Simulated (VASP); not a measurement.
# NbWS5 (F-43m) in VASP: single point with PBE

Aim: the single point of NbWS5 with PBE.

Everything below comes from runs of VASP 6.6.1. Logs are shortened: lines on timing, memory, paths and dates and some standing lists are left out, and cuts for length are marked.

**1. The cell of the first run**

Symmetry: F-43m, No. 216, cubic system. The conventional cell has a = 8.845 Å, b = 8.845 Å, c = 8.845 Å, α = 90.00°, β = 90.00°, γ = 90.00°. Nb (site symmetry -43m) has 16 S at 3.63 to 3.83 Å and 6 W at 4.42 Å within 4.8 Å. W (site symmetry -43m) has 4 S at 2.16 Å within 2.9 Å. Within 2.9 Å of S (site symmetry 3m) lie 1 W at 2.16 Å and 3 S at 2.72 Å. S (site symmetry -43m) has 12 S at 3.72 Å and 4 Nb at 3.83 Å and 4 W at 3.83 Å within 4.9 Å.

The cell was generated, and may not be a known phase.

**2. Single point, PBE**

The input, INCAR:

```
SYSTEM = NbWS5
PREC = Accurate
ENCUT = 500
EDIFF = 1E-6
ISMEAR = 0
SIGMA = 0.15
LREAL = .FALSE.
LASPH = .TRUE.
NELM = 120
ALGO = Normal
ISIF = 2
LWAVE = .FALSE.
LCHARG = .FALSE.
GGA = PE
NBANDS = 38
GGA_COMPAT = .FALSE.
```

The input, KPOINTS:

```
regular mesh
0
G
  3 3 3
  0 0 0
```

The input, POSCAR:

```
NbWS5
1.0
    0.0000000000      4.4225867306      4.4225867306
    4.4225867306      0.0000000000      4.4225867306
    4.4225867306      4.4225867306      0.0000000000
Nb W S
1 1 5
Direct
    0.7500000000      0.7500000000      0.7500000000
    0.2500000000      0.2500000000      0.2500000000
    0.1087841280      0.1087841280      0.1087841280
    0.1087841280      0.1087841280      0.6736476159
    0.1087841280      0.6736476159      0.1087841280
    0.6736476159      0.1087841280      0.1087841280
    0.5000000000      0.5000000000      0.5000000000
```

Potentials or basis: VASP PAW PBE potentials, release 64 (Nb_sv, W_sv, S).

The run is started by

```bash
$ cat potpaw_PBE.64/Nb_sv/POTCAR potpaw_PBE.64/W_sv/POTCAR potpaw_PBE.64/S/POTCAR > POTCAR
$ mpirun -np 1 vasp_std > vasp.out
```

OUTCAR:

```text
SYSTEM = NbWS5
   PREC = Accurate
   ENCUT = 500
   EDIFF = 1E-6
   ISMEAR = 0
   LREAL = .FALSE.
   LASPH = .TRUE.
   NELM = 120
   ISIF = 2
   GGA = PE

 ion  position               nearest neighbor table
   1  0.750  0.750  0.750-
   2  0.250  0.250  0.250-   4 2.16   5 2.16   6 2.16   3 2.16
   3  0.109  0.109  0.109-   2 2.16   4 2.72   5 2.72   6 2.72
   4  0.109  0.109  0.674-   2 2.16   3 2.72   5 2.72   6 2.72
   5  0.109  0.674  0.109-   2 2.16   3 2.72   4 2.72   6 2.72
   6  0.674  0.109  0.109-   2 2.16   3 2.72   4 2.72   5 2.72
   7  0.500  0.500  0.500-

  LATTYP: Found a face centered cubic cell.
 ALAT       =     8.8451734612

  Lattice vectors:

 A1 = (   0.0000000000,   4.4225867306,   4.4225867306)
 A2 = (   4.4225867306,   0.0000000000,   4.4225867306)
 A3 = (   4.4225867306,   4.4225867306,   0.0000000000)

Analysis of symmetry for initial positions (statically):
=====================================================================
 Subroutine PRICEL returns:
 Original cell was already a primitive cell.

 Routine SETGRP: Setting up the symmetry group for a
 face centered cubic supercell.

 Subroutine GETGRP returns: Found 24 space group operations
 (whereof 24 operations were pure point group operations)
 out of a pool of 48 trial point group operations.

The static configuration has the point symmetry T_d .

Analysis of symmetry for dynamics (positions and initial velocities):
=====================================================================
 Subroutine PRICEL returns:
 Original cell was already a primitive cell.

 Routine SETGRP: Setting up the symmetry group for a
 face centered cubic supercell.

 Subroutine GETGRP returns: Found 24 space group operations
 (whereof 24 operations were pure point group operations)
 out of a pool of 48 trial point group operations.

The dynamic configuration has the point symmetry T_d .

 Subroutine INISYM returns: Found 24 space group operations
 (whereof 24 operations are pure point group operations),
 and found     1 'primitive' translations

----------------------------------------------------------------------------------------

                                     Primitive cell

  volume of cell :     173.0052

  direct lattice vectors                    reciprocal lattice vectors
     0.000000000  4.422586731  4.422586731    -0.113056008  0.113056008  0.113056008
     4.422586731  0.000000000  4.422586731     0.113056008 -0.113056008  0.113056008
     4.422586731  4.422586731  0.000000000     0.113056008  0.113056008 -0.113056008

  length of vectors
     6.254482135  6.254482135  6.254482135     0.195818750  0.195818750  0.195818750

  position of ions in fractional coordinates (direct lattice)
     0.750000000  0.750000000  0.750000000
     0.250000000  0.250000000  0.250000000
     0.108784128  0.108784128  0.108784128
     0.108784128  0.108784128  0.673647616
     0.108784128  0.673647616  0.108784128
     0.673647616  0.108784128  0.108784128
     0.500000000  0.500000000  0.500000000

  ion indices of the primitive-cell ions
   primitive index   ion index
                 1           1
                 2           2
                 3           3
                 4           4
                 5           5
                 6           6
                 7           7

----------------------------------------------------------------------------------------

 KPOINTS: regular mesh

Automatic generation of k-mesh.
 Grid dimensions read from file:
 generate k-points for:    3    3    3

 Generating k-lattice:

  Cartesian coordinates                     Fractional coordinates (reciprocal lattice)
    -0.037685336  0.037685336  0.037685336     0.333333333  0.000000000  0.000000000
     0.037685336 -0.037685336  0.037685336     0.000000000  0.333333333  0.000000000
     0.037685336  0.037685336 -0.037685336     0.000000000  0.000000000  0.333333333

  Length of vectors
     0.065272917  0.065272917  0.065272917

  Shift w.r.t. Gamma in fractional coordinates (k-lattice)
     0.000000000  0.000000000  0.000000000

 Subroutine IBZKPT returns following result:
 ===========================================

 Found      4 irreducible k-points:

 Following reciprocal coordinates:
            Coordinates               Weight
  0.000000  0.000000  0.000000      1.000000
  0.333333  0.000000  0.000000      8.000000
  0.333333  0.333333  0.000000      6.000000
 -0.333333  0.333333  0.000000     12.000000
   k-points           NKPTS =      4   k-points in BZ     NKDIM =      4   number of bands    NBANDS=     38
   number of dos      NEDOS =    301   number of ions     NIONS =      7
   total plane-waves  NPLWV = 110592
   dimension x,y,z NGX =    48 NGY =   48 NGZ =   48
   dimension x,y,z NGXF=    96 NGYF=   96 NGZF=   96
   ions per type =               1   1   5
   NGX,Y,Z   is equivalent  to a cutoff of  12.76, 12.76, 12.76 a.u.
   NGXF,Y,Z  is equivalent  to a cutoff of  25.52, 25.52, 25.52 a.u.
 SYSTEM =  NbWS5
   PREC   = accura    normal or accurate (medium, high low for compatibility)
   ISTART =      0    job   : 0-new  1-cont  2-samecut
   ICHARG =      2    charge: 1-file 2-atom 10-const
   ISPIN  =      1    spin polarized calculation?
   LNONCOLLINEAR =      F non collinear calculations
   LSORBIT =      F    spin-orbit coupling
   LASPH  =      T    aspherical Exc in radial PAW
   ENCUT  =  500.0 eV  36.75 Ry    6.06 a.u.  11.40 11.40 11.40*2*pi/ulx,y,z
   NELM   =    120;   NELMIN=  2; NELMDL= -5     # of ELM steps
   EDIFF  = 0.1E-05   stopping-criterion for ELM
   LREAL  =      F    real-space projection
   EDIFFG = 0.1E-04   stopping-criterion for IOM
   NSW    =      0    number of steps for IOM
   IBRION =     -1    ionic relax: 0-MD 1-quasi-New 2-CG
   NFREE  =      0    steps in history (QN), initial steepest desc. (CG)
   ISIF   =      2    stress and relaxation
   ISYM   =      2    0-nonsym 1-usesym 2-fastsym
   POTIM  = 0.5000    time-step for ionic-motion
   TEBEG  =    0.0;   TEEND  =   0.0 temperature during run
   PSTRESS=    0.0 pullay stress
   NELECT =      57.0000    total number of electrons
   NUPDOWN=      -1.0000    fix difference up-down
   EMIN   =  10.00;   EMAX   =-10.00  energy-range for DOS
   EFERMI =   0.00;   METHOD = LEGACY
   ISMEAR =     0;   SIGMA  =   0.15  broadening in eV -4-tet -1-fermi 0-gaus
   EFERMI_NEDOS =   21; number of points for ismear=-14 and -15
   IALGO  =     38    algorithm
   IMIX   =      4    mixing-type and parameters
     AMIX     =   0.40;   BMIX     =  1.00
     AMIX_MAG =   1.60;   BMIX_MAG =  1.00
  volume/ion in A,a.u.               =      24.72       166.79
  Fermi-wavevector in a.u.,A,eV,Ry     =   1.130698  2.136710 17.394760  1.278479
  Thomas-Fermi vector in A             =   2.267395
   LORBIT       =      0    0 simple, 1 ext, 2 COOP (PROOUT), +10 PAW based schemes
   GGA     = PE    functional components
   LHFCALC =     F    Hartree Fock is set to
   AEXX    =    0.0000 exact exchange contribution
   IVDW    =     0    specifies the selected vdW correction
   LEPSILON=     F    determine dielectric tensor
   LRPA    =     F    only Hartree local field effects (RPA)
 non-spin polarized calculation
 Gauss-broadening in eV      SIGMA  =   0.15
  energy-cutoff  :      500.00
  volume of cell :      173.01
 maximum number of plane-waves:      4477
 NGX is ok and might be reduce to    48

 number of electron      57.0000006 magnetization

 Free energy of the ion-electron system (eV)
  ---------------------------------------------------
  ext. energy  EPLUGINS =         0.00000000
  ---------------------------------------------------
  free energy    TOTEN  =       -36.24260822 eV

  energy without entropy =      -36.06141980  energy(sigma->0) =      -36.15201401

 E-fermi :   3.9627     XC(G=0):  -9.3616

 val. band max:        3.9560899577   @ k =  -0.3333   0.3333   0.0000
 cond. band min:       3.9750293341   @ k =   0.0000   0.0000   0.0000
 fundamental gap:      0.0189393764
 Fermi energy:         3.9626913298

 k-point     1 :       0.0000    0.0000    0.0000
  band No.  band energies     occupation
      1     -70.1994      2.00000
      2     -52.5196      2.00000
      3     -34.5547      2.00000
      4     -34.5547      2.00000
      5     -34.5547      2.00000
      6     -28.5082      2.00000
[... 30 lines left out ...]
     37       8.0426      0.00000
     38       8.0426      0.00000

 k-point     2 :       0.3333    0.0000    0.0000
  band No.  band energies     occupation
      1     -70.1993      2.00000
      2     -52.5196      2.00000
      3     -34.5548      2.00000
      4     -34.5547      2.00000
      5     -34.5547      2.00000
      6     -28.5082      2.00000
[... 30 lines left out ...]
     37       6.5209      0.00000
     38       8.0657      0.00000

 k-point     3 :       0.3333    0.3333    0.0000
  band No.  band energies     occupation
      1     -70.1993      2.00000
      2     -52.5196      2.00000
      3     -34.5548      2.00000
      4     -34.5547      2.00000
      5     -34.5547      2.00000
      6     -28.5082      2.00000
[... 30 lines left out ...]
     37       7.0008      0.00000
     38       7.5529      0.00000

 k-point     4 :      -0.3333    0.3333    0.0000
  band No.  band energies     occupation
      1     -70.1993      2.00000
      2     -52.5196      2.00000
      3     -34.5548      2.00000
      4     -34.5547      2.00000
      5     -34.5547      2.00000
      6     -28.5082      2.00000
[... 30 lines left out ...]
     37       6.8373      0.00000
     38       7.3740      0.00000

------------------------ aborting loop because EDIFF is reached ----------------------------------------

  FORCE on cell =-STRESS in cart. coord.  units (eV):
  Direction    XX          YY          ZZ          XY          YZ          ZX
  --------------------------------------------------------------------------------------
  -------------------------------------------------------------------------------------
  Total        0.5231028      0.5231028      0.5231028      0.0000000      0.0000000      0.0000000
  in kB        4.8443838      4.8443838      4.8443838      0.0000000      0.0000000      0.0000000
  external PRESSURE =       4.8443838 kB  Pullay stress =       0.0000000 kB

 VOLUME and BASIS-vectors are now :
 -----------------------------------------------------------------------------
  energy-cutoff  :      500.00
  volume of cell :      173.01
      direct lattice vectors                 reciprocal lattice vectors
     0.000000000  4.422586731  4.422586731    -0.113056008  0.113056008  0.113056008
     4.422586731  0.000000000  4.422586731     0.113056008 -0.113056008  0.113056008
     4.422586731  4.422586731  0.000000000     0.113056008  0.113056008 -0.113056008

 POSITION                                       TOTAL-FORCE (eV/Angst)
 -----------------------------------------------------------------------------------
      6.63388      6.63388      6.63388         0.000000      0.000000      0.000000
      2.21129      2.21129      2.21129         0.000000      0.000000      0.000000
      0.96221      0.96221      0.96221        -0.021108     -0.021108     -0.021108
      3.46037      3.46037      0.96221         0.021108      0.021108     -0.021108
      3.46037      0.96221      3.46037         0.021108     -0.021108      0.021108
      0.96221      3.46037      3.46037        -0.021108      0.021108      0.021108
      4.42259      4.42259      4.42259         0.000000      0.000000      0.000000
 -----------------------------------------------------------------------------------
    total drift:                                0.000001      0.000001      0.000001

  FREE ENERGIE OF THE ION-ELECTRON SYSTEM (eV)
  ---------------------------------------------------
  free  energy   TOTEN  =       -36.2426082185 eV

  energy  without entropy=      -36.0614198017  energy(sigma->0) =      -36.15201401
```

Wall time 45 s (1 thread of Intel Xeon 8481C, shared host); peak memory 0.33 GiB.

Results:

| Quantity | Value |
| --- | --- |
| Free energy | -36.2426 eV |
| Pressure | 0.5 GPa |
| Largest force | 0.037 eV/Å |
| Band gap on the k mesh | zero (an odd number of electrons rules out a gap without spin polarisation) |

Forces in eV/Å, atoms in the order of the input:
```
Nb   0.000  0.000  0.000
W    0.000  0.000  0.000
S   -0.021 -0.021 -0.021
S    0.021  0.021 -0.021
S    0.021 -0.021  0.021
S   -0.021  0.021  0.021
S    0.000  0.000  0.000
```

Levels at points of the mesh, in eV from the Fermi level:
| k point | band 24 | band 25 | band 26 | band 27 | band 28 | band 29 | band 30 | band 31 | band 32 | band 33 |
| --- | --- | --- | --- | --- | --- | --- | --- | --- | --- | --- |
| (0.00, 0.00, 0.00) | -0.92 | -0.92 | 0.01 | 0.01 | 0.01 | 0.09 | 0.09 | 0.27 | 0.27 | 0.27 |

Caveat: the k points lie up to 0.41 Å⁻¹ apart, too coarse for converged energies and pressures of a metal; spin-orbit coupling is left out, which moves the levels of the heavy elements; an odd number of electrons without spin polarisation forces a metal; a magnetic or distorted state may lie lower.
